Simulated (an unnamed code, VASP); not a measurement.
# One calculation of ZnF2, two programs

The input POSCAR:

```
ZnF2
1.0
    4.6554813309      0.0000000000      0.0000000000
    0.0000000000      4.6554813309      0.0000000000
    0.0000000000      0.0000000000      3.1581868057
Zn F
2 4
Direct
    0.5000000000      0.5000000000      0.5000000000
    0.0000000000      0.0000000000      0.0000000000
    0.6966729320      0.6966729320      0.0000000000
    0.8033270680      0.1966729320      0.5000000000
    0.3033270680      0.3033270680      0.0000000000
    0.1966729320      0.8033270680      0.5000000000
```

Contents of INCAR.step1:

```
PREC     = Accurate       # precision mode
ENCUT    = 660            # plane-wave cutoff, eV
ISMEAR   = 0              # smearing method
SIGMA    = 0.02           # smearing width, eV
LREAL    = False          # projectors in reciprocal space
LASPH    = True           # aspherical terms in the spheres
NELM     = 120            # most SCF steps
NBANDS   = 35             # bands
GGA      = PE             # functional
ALGO     = Normal         # electronic algorithm
EDIFF    = 1E-5           # SCF threshold, eV
LWAVE    = True           # write WAVECAR
LCHARG   = False          # write CHGCAR
GGA_COMPAT= False
```

Contents of INCAR.step2:

```
PREC     = Accurate       # precision mode
ENCUT    = 660            # plane-wave cutoff, eV
EDIFF    = 1E-6           # SCF threshold, eV
ISMEAR   = 0              # smearing method
SIGMA    = 0.02           # smearing width, eV
LREAL    = False          # projectors in reciprocal space
LASPH    = True           # aspherical terms in the spheres
NELM     = 120            # most SCF steps
ALGO     = Normal         # electronic algorithm
ISIF     = 2              # what is computed and relaxed
LWAVE    = False          # write WAVECAR
LCHARG   = True           # write CHGCAR
METAGGA  = R2SCAN         # meta-GGA
LMIXTAU  = True         
LELF     = True           # ELF
LVHAR    = True         
NBANDS   = 35             # bands
ISTART   = 1            
GGA_COMPAT= False
```

KPOINTS

```
Automatic mesh
0
Gamma
  6 6 8
```

Input for the unnamed code:

```yaml
crystal:
  lattice:
    - [4.6554813309, 0.0, 0.0]
    - [0.0, 4.6554813309, 0.0]
    - [0.0, 0.0, 3.1581868057]
  atoms:
    - { symbol: Zn, position: [0.5, 0.5, 0.5] }
    - { symbol: Zn, position: [0.0, 0.0, 0.0] }
    - { symbol: F, position: [0.696672932, 0.696672932, 0.0] }
    - { symbol: F, position: [0.803327068, 0.196672932, 0.5] }
    - { symbol: F, position: [0.303327068, 0.303327068, 0.0] }
    - { symbol: F, position: [0.196672932, 0.803327068, 0.5] }
basis:
  ecutwfc: 500
kpoints:
  mp_grid: { grid: [6, 6, 8] }
  band_path: { path: [VBM, CBM], npoints: 2 }
hamiltonian:
  xc: r2scan
scf:
  occupations: { method: gaussian, width: 0.02 }
output:
  forces: true
  stress: true
  eigenvalues: true
checkpoint:
  read: start.run
  write: ck
  compress: false
  write_wavefunctions: false
  write_every: 100000
```

Alike in both runs: task single point; functional r2SCAN; k mesh 6 × 6 × 8; occupations gaussian, width 0.02 eV; no spin polarisation.

|  | VASP | unnamed code |
| --- | --- | --- |
| version | VASP 6.6.1 | unnamed code |
| potentials or method | VASP PAW PBE potentials, release 64 (Zn, F) | scalar-relativistic, plane waves, PAW |
| plane-wave cutoff (eV) | 660 | 500 |
| valence electrons in the cell | 52 | 52 |

The unnamed code gave:

```
gap on the k mesh at the Fermi level (eV)                     : 4.26
least direct gap on the mesh (eV)                             : 4.26
pressure (GPa)                                                : 1.0
traceless stress, the component that is largest in VASP (GPa) : -1.01
rms of the force components (eV/Å)                            : 0.001
```

**Question.** Estimate VASP's values.

**Answer.** gap on the k mesh at the Fermi level (eV): 4.20; least direct gap on the mesh (eV): 4.20; pressure (GPa): 1.3; traceless stress, the component that is largest in VASP (GPa): -0.88; rms of the force components (eV/Å): 0.003.

VASP's potentials were made for PBE, not for r2SCAN. Atom by atom the forces differ by 0.003 eV/Å (rms over components).

Run times:

|  | unnamed code | VASP |
| --- | --- | --- |
| wall time | 52 s | not given |
| run on | 1 thread | 1 core |
| processor | Arm Neoverse N1 | Intel Xeon 6975P-C (Granite Rapids) |
| launch command | `dft run input.yaml --threads 1 --pin off --max-ram 2560MiB --backend cpu --events-out ev --progress --plain --runs-dir out` | `mpirun -np 1 vasp_std > vasp.out` |

Each run was timed once on a host shared with other jobs, which can slow it. A run may also have computed things that aren't shown. The unnamed code was a development build.
